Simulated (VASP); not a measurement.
# Sn2GeO3 (Pm) in VASP: single point with PBE

Aim: the single point of Sn2GeO3 with PBE.

Everything below comes from runs of VASP 6.6.1. Logs are shortened: lines on timing, memory, paths and dates and some standing lists are left out, and cuts for length are marked.

**1. The cell of the first run**

Symmetry: Pm, No. 6, monoclinic system. The conventional cell has a = 4.150 Å, b = 3.516 Å, c = 14.910 Å, α = 90.00°, β = 91.21°, γ = 90.00°. Sn (site symmetry m) has 4 O at 2.18 to 2.43 Å within 2.9 Å. Within 2.9 Å of Sn (site symmetry m) lie 4 O at 2.18 to 2.43 Å. Within 2.9 Å of Sn (site symmetry m) lie 4 O at 2.20 to 2.31 Å. Sn (site symmetry m) has 4 O at 2.20 to 2.30 Å within 2.9 Å. Within 2.6 Å of Ge (site symmetry m) lie 4 O at 1.93 to 2.59 Å. Within 2.6 Å of Ge (site symmetry m) lie 4 O at 1.93 to 2.59 Å. O (site symmetry m) has 2 Ge at 2.09 Å and 2 Sn at 2.25 to 2.43 Å and 4 O at 2.66 to 2.80 Å within 2.8 Å. Within 2.8 Å of O (site symmetry m) lie 2 Ge at 2.09 Å and 2 Sn at 2.25 to 2.43 Å and 4 O at 2.66 to 2.80 Å.

**2. Single point, PBE**

The input, INCAR:

```
  PREC = Accurate
  ENCUT = 520
  EDIFF = 1E-6
  ISMEAR = 0
  SIGMA = 0.1
  LREAL = F
  LASPH = T
  NELM = 60
  ALGO = Normal
  ISIF = 2
  LWAVE = F
  LCHARG = F
  GGA = PE
  NBANDS = 72
```

The input, KPOINTS:

```
Automatic mesh
0
Gamma
  4 6 2
```

The input, POSCAR:

```
Sn2GeO3
1.0
    4.1504001000      0.0000000000      0.0000000000
    0.0000000000      3.5157771000      0.0000000000
   -0.3149959000      0.0000000000     14.9064525000
Sn Ge O
4 2 6
Direct
    0.9994710000      0.0000000000      0.0771630000
    0.9893530000      0.0000000000      0.4031720000
    0.0132750000      0.0000000000      0.7496250000
    0.5008810000      0.5000000000      0.5932080000
    0.4390400000      0.5000000000      0.2578890000
    0.4488760000      0.5000000000      0.9317970000
    0.5181520000      0.0000000000      0.0051920000
    0.5086430000      0.0000000000      0.3312460000
    0.5073310000      0.0000000000      0.6814720000
    0.0392410000      0.5000000000      0.9913500000
    0.0298720000      0.5000000000      0.3175020000
    0.0058660000      0.5000000000      0.6603840000
```

Potentials or basis: VASP PAW PBE potentials, release 64 (Sn_d, Ge_d, O).

The run is started by

```bash
$ cat potpaw_PBE.64/Sn_d/POTCAR potpaw_PBE.64/Ge_d/POTCAR potpaw_PBE.64/O/POTCAR > POTCAR
$ mpirun -np 1 vasp_std > vasp.out
```

OUTCAR:

```text
PREC = Accurate
   ENCUT = 520
   EDIFF = 1E-6
   ISMEAR = 0
   LREAL = F
   LASPH = T
   NELM = 60
   ISIF = 2
   GGA = PE

 ion  position               nearest neighbor table
   1  0.999  0.000  0.077-  10 2.18  10 2.18   7 2.25   7 2.43
   2  0.989  0.000  0.403-  11 2.18  11 2.18   8 2.25   8 2.43
   3  0.013  0.000  0.750-  12 2.20  12 2.20   9 2.31   9 2.31   4 3.58   4 3.58   4 3.58   4 3.58

   4  0.501  0.500  0.593-   9 2.20   9 2.20  12 2.30  12 2.30   3 3.58   3 3.58   3 3.58   3 3.58

   5  0.439  0.500  0.258-  11 1.93   8 2.09   8 2.09
   6  0.449  0.500  0.932-  10 1.93   7 2.09   7 2.09
   7  0.518  0.000  0.005-   6 2.09   6 2.09   1 2.25   1 2.43
   8  0.509  0.000  0.331-   5 2.09   5 2.09   2 2.25   2 2.43
   9  0.507  0.000  0.681-   4 2.20   4 2.20   3 2.31   3 2.31
  10  0.039  0.500  0.991-   6 1.93   1 2.18   1 2.18
  11  0.030  0.500  0.318-   5 1.93   2 2.18   2 2.18
  12  0.006  0.500  0.660-   3 2.20   3 2.20   4 2.30   4 2.30

  LATTYP: Found a simple monoclinic cell.
 ALAT       =     4.1504001000
 B/A-ratio  =     0.8470935368
 C/A-ratio  =     3.5923718050
 COS(beta)  =    -0.0211267969

  Lattice vectors:

 A1 = (   4.1504001000,   0.0000000000,   0.0000000000)
 A2 = (   0.0000000000,   3.5157771000,   0.0000000000)
 A3 = (  -0.3149959000,   0.0000000000,  14.9064525000)

Analysis of symmetry for initial positions (statically):
=====================================================================
 Subroutine PRICEL returns:
 Original cell was already a primitive cell.

 Routine SETGRP: Setting up the symmetry group for a
 simple monoclinic supercell.

 Subroutine GETGRP returns: Found  2 space group operations
 (whereof  2 operations were pure point group operations)
 out of a pool of  4 trial point group operations.

The static configuration has the point symmetry C_1h.

Analysis of symmetry for dynamics (positions and initial velocities):
=====================================================================
 Subroutine PRICEL returns:
 Original cell was already a primitive cell.

 Routine SETGRP: Setting up the symmetry group for a
 simple monoclinic supercell.

 Subroutine GETGRP returns: Found  2 space group operations
 (whereof  2 operations were pure point group operations)
 out of a pool of  4 trial point group operations.

The dynamic configuration has the point symmetry C_1h.

 Subroutine INISYM returns: Found  2 space group operations
 (whereof  2 operations are pure point group operations),
 and found     1 'primitive' translations

----------------------------------------------------------------------------------------

                                     Primitive cell

  volume of cell :     217.5132

  direct lattice vectors                    reciprocal lattice vectors
     4.150400100  0.000000000  0.000000000     0.240940626  0.000000000  0.005091440
     0.000000000  3.515777100  0.000000000     0.000000000  0.284432139  0.000000000
    -0.314995900  0.000000000 14.906452500     0.000000000  0.000000000  0.067085043

  length of vectors
     4.150400100  3.515777100 14.909780299     0.240994415  0.284432139  0.067085043

  position of ions in fractional coordinates (direct lattice)
     0.999471000  0.000000000  0.077163000
     0.989353000  0.000000000  0.403172000
     0.013275000  0.000000000  0.749625000
     0.500881000  0.500000000  0.593208000
     0.439040000  0.500000000  0.257889000
     0.448876000  0.500000000  0.931797000
     0.518152000  0.000000000  0.005192000
     0.508643000  0.000000000  0.331246000
     0.507331000  0.000000000  0.681472000
     0.039241000  0.500000000  0.991350000
     0.029872000  0.500000000  0.317502000
     0.005866000  0.500000000  0.660384000

  ion indices of the primitive-cell ions
   primitive index   ion index
                 1           1
                 2           2
                 3           3
                 4           4
                 5           5
                 6           6
                 7           7
                 8           8
                 9           9
                10          10
                11          11
                12          12

----------------------------------------------------------------------------------------

 KPOINTS: Automatic mesh

Automatic generation of k-mesh.
 Grid dimensions read from file:
 generate k-points for:    4    6    2

 Generating k-lattice:

  Cartesian coordinates                     Fractional coordinates (reciprocal lattice)
     0.060235157  0.000000000  0.001272860     0.250000000  0.000000000  0.000000000
     0.000000000  0.047405356  0.000000000     0.000000000  0.166666667  0.000000000
     0.000000000  0.000000000  0.033542521     0.000000000  0.000000000  0.500000000

  Length of vectors
     0.060248604  0.047405356  0.033542521

  Shift w.r.t. Gamma in fractional coordinates (k-lattice)
     0.000000000  0.000000000  0.000000000

 Subroutine IBZKPT returns following result:
 ===========================================

 Found     24 irreducible k-points:

 Following reciprocal coordinates:
            Coordinates               Weight
  0.000000  0.000000  0.000000      1.000000
  0.250000  0.000000  0.000000      2.000000
  0.500000  0.000000  0.000000      1.000000
  0.000000  0.166667  0.000000      2.000000
  0.250000  0.166667  0.000000      4.000000
  0.500000  0.166667  0.000000      2.000000
[... 16 lines left out ...]
  0.250000  0.500000  0.500000      2.000000
  0.500000  0.500000  0.500000      1.000000
   k-points           NKPTS =     24   k-points in BZ     NKDIM =     24   number of bands    NBANDS=     72
   number of dos      NEDOS =    301   number of ions     NIONS =     12
   total plane-waves  NPLWV = 100352
   dimension x,y,z NGX =    32 NGY =   28 NGZ =  112
   dimension x,y,z NGXF=    64 NGYF=   56 NGZF=  224
   ions per type =               4   2   6
   NGX,Y,Z   is equivalent  to a cutoff of  12.82, 13.24, 12.49 a.u.
   NGXF,Y,Z  is equivalent  to a cutoff of  25.64, 26.48, 24.98 a.u.
 SYSTEM =  unknown system
   PREC   = accura    normal or accurate (medium, high low for compatibility)
   ISTART =      0    job   : 0-new  1-cont  2-samecut
   ICHARG =      2    charge: 1-file 2-atom 10-const
   ISPIN  =      1    spin polarized calculation?
   LNONCOLLINEAR =      F non collinear calculations
   LSORBIT =      F    spin-orbit coupling
   LASPH  =      T    aspherical Exc in radial PAW
   ENCUT  =  520.0 eV  38.22 Ry    6.18 a.u.   7.72  6.54 27.72*2*pi/ulx,y,z
   NELM   =     60;   NELMIN=  2; NELMDL= -5     # of ELM steps
   EDIFF  = 0.1E-05   stopping-criterion for ELM
   LREAL  =      F    real-space projection
   EDIFFG = 0.1E-04   stopping-criterion for IOM
   NSW    =      0    number of steps for IOM
   IBRION =     -1    ionic relax: 0-MD 1-quasi-New 2-CG
   NFREE  =      0    steps in history (QN), initial steepest desc. (CG)
   ISIF   =      2    stress and relaxation
   ISYM   =      2    0-nonsym 1-usesym 2-fastsym
   POTIM  = 0.5000    time-step for ionic-motion
   TEBEG  =    0.0;   TEEND  =   0.0 temperature during run
   PSTRESS=    0.0 pullay stress
   NELECT =     120.0000    total number of electrons
   NUPDOWN=      -1.0000    fix difference up-down
   EMIN   =  10.00;   EMAX   =-10.00  energy-range for DOS
   EFERMI =   0.00;   METHOD = LEGACY
   ISMEAR =     0;   SIGMA  =   0.10  broadening in eV -4-tet -1-fermi 0-gaus
   EFERMI_NEDOS =   21; number of points for ismear=-14 and -15
   IALGO  =     38    algorithm
   IMIX   =      4    mixing-type and parameters
     AMIX     =   0.40;   BMIX     =  1.00
     AMIX_MAG =   1.60;   BMIX_MAG =  1.00
  volume/ion in A,a.u.               =      18.13       122.32
  Fermi-wavevector in a.u.,A,eV,Ry     =   1.342683  2.537302 24.528539  1.802797
  Thomas-Fermi vector in A             =   2.470817
   LORBIT       =      0    0 simple, 1 ext, 2 COOP (PROOUT), +10 PAW based schemes
   GGA     = PE    functional components
   LHFCALC =     F    Hartree Fock is set to
   AEXX    =    0.0000 exact exchange contribution
   IVDW    =     0    specifies the selected vdW correction
   LEPSILON=     F    determine dielectric tensor
   LRPA    =     F    only Hartree local field effects (RPA)
 non-spin polarized calculation
 Gauss-broadening in eV      SIGMA  =   0.10
  energy-cutoff  :      520.00
  volume of cell :      217.51
 maximum number of plane-waves:      5890
 NGX is ok and might be reduce to    32
   NGX = 15   NGY = 13   NGZ = 55

 number of electron     119.9999991 magnetization

 Free energy of the ion-electron system (eV)
  ---------------------------------------------------
  ext. energy  EPLUGINS =         0.00000000
  ---------------------------------------------------
  free energy    TOTEN  =       -68.54277396 eV

  energy without entropy =      -68.54277396  energy(sigma->0) =      -68.54277396

 E-fermi :   5.6418     XC(G=0):  -9.8139

 val. band max:        5.2083259851   @ k =   0.0000   0.1667   0.0000
 cond. band min:       6.1069735137   @ k =   0.5000   0.5000   0.0000
 fundamental gap:      0.8986475286
 Fermi energy:         5.6418069279

 k-point     1 :       0.0000    0.0000    0.0000
  band No.  band energies     occupation
      1     -19.3779      2.00000
      2     -19.3355      2.00000
      3     -19.3249      2.00000
      4     -19.3208      2.00000
      5     -19.2825      2.00000
      6     -19.2676      2.00000
[... 64 lines left out ...]
     71      10.3243      0.00000
     72      10.3726      0.00000

 k-point     2 :       0.2500    0.0000    0.0000
  band No.  band energies     occupation
      1     -19.3725      2.00000
      2     -19.3358      2.00000
      3     -19.3234      2.00000
      4     -19.3195      2.00000
      5     -19.2828      2.00000
      6     -19.2702      2.00000
[... 64 lines left out ...]
     71      10.7337      0.00000
     72      11.0847      0.00000

 k-point     3 :       0.5000    0.0000    0.0000
  band No.  band energies     occupation
      1     -19.3667      2.00000
      2     -19.3361      2.00000
      3     -19.3264      2.00000
      4     -19.3138      2.00000
      5     -19.2832      2.00000
      6     -19.2733      2.00000
[... 1564 lines left out ...]
     71      10.3446      0.00000
     72      10.4930      0.00000

 k-point    24 :       0.5000    0.5000    0.5000
  band No.  band energies     occupation
      1     -19.3676      2.00000
      2     -19.3277      2.00000
      3     -19.3244      2.00000
      4     -19.3146      2.00000
      5     -19.2746      2.00000
      6     -19.2713      2.00000
[... 64 lines left out ...]
     71      10.3647      0.00000
     72      10.5882      0.00000

------------------------ aborting loop because EDIFF is reached ----------------------------------------

  FORCE on cell =-STRESS in cart. coord.  units (eV):
  Direction    XX          YY          ZZ          XY          YZ          ZX
  --------------------------------------------------------------------------------------
  -------------------------------------------------------------------------------------
  Total        0.1865506      0.2552373      0.2678212      0.0000000      0.0000000     -0.0345947
  in kB        1.3741101      1.8800490      1.9727402      0.0000000      0.0000000     -0.2548209
  external PRESSURE =       1.7422998 kB  Pullay stress =       0.0000000 kB

 VOLUME and BASIS-vectors are now :
 -----------------------------------------------------------------------------
  energy-cutoff  :      520.00
  volume of cell :      217.51
      direct lattice vectors                 reciprocal lattice vectors
     4.150400100  0.000000000  0.000000000     0.240940626  0.000000000  0.005091440
     0.000000000  3.515777100  0.000000000     0.000000000  0.284432139  0.000000000
    -0.314995900  0.000000000 14.906452500     0.000000000  0.000000000  0.067085043

 POSITION                                       TOTAL-FORCE (eV/Angst)
 -----------------------------------------------------------------------------------
      4.12390      0.00000      1.15023        -0.002003      0.000000      0.074110
      3.97921      0.00000      6.00986        -0.002637      0.000000      0.077963
     -0.18103      0.00000     11.17425         0.001142      0.000000      0.074684
      1.89200      1.75789      8.84263         0.000639      0.000000     -0.080413
      1.74096      1.75789      3.84421         0.016680      0.000000     -0.064376
      1.56950      1.75789     13.88979         0.017286      0.000000     -0.063654
      2.14890      0.00000      0.07739        -0.004840      0.000000      0.008590
      2.00673      0.00000      4.93770        -0.006048      0.000000      0.006457
      1.89097      0.00000     10.15833         0.001023      0.000000      0.016794
     -0.14941      1.75789     14.77751        -0.009853      0.000000     -0.018659
      0.02397      1.75789      4.73283        -0.009788      0.000000     -0.017639
     -0.18367      1.75789      9.84398        -0.001600      0.000000     -0.013855
 -----------------------------------------------------------------------------------
    total drift:                                0.000127      0.000000     -0.001777

  FREE ENERGIE OF THE ION-ELECTRON SYSTEM (eV)
  ---------------------------------------------------
  free  energy   TOTEN  =       -68.5427739605 eV

  energy  without entropy=      -68.5427739605  energy(sigma->0) =      -68.54277396
```

Wall time 13 min (1 thread of Intel Xeon 8481C, shared host); peak memory 0.47 GiB.

What came out:

```yaml
Free_energy: -68.5428 eV
Pressure: 0.2 GPa
Largest_force: 0.080 eV/Å
Band_gap_on_the_k_mesh: 0.90 eV (least direct gap 1.74 eV)
```

Forces in eV/Å, atoms in the order of the input:
```
Sn  -0.002  0.000  0.074
Sn  -0.003  0.000  0.078
Sn   0.001  0.000  0.075
Sn   0.001  0.000 -0.080
Ge   0.017  0.000 -0.064
Ge   0.017  0.000 -0.064
O   -0.005  0.000  0.009
O   -0.006  0.000  0.006
O    0.001  0.000  0.017
O   -0.010  0.000 -0.019
O   -0.010  0.000 -0.018
O   -0.002  0.000 -0.014
```

Caveat: spin-orbit coupling is left out, which moves the levels of the heavy elements.
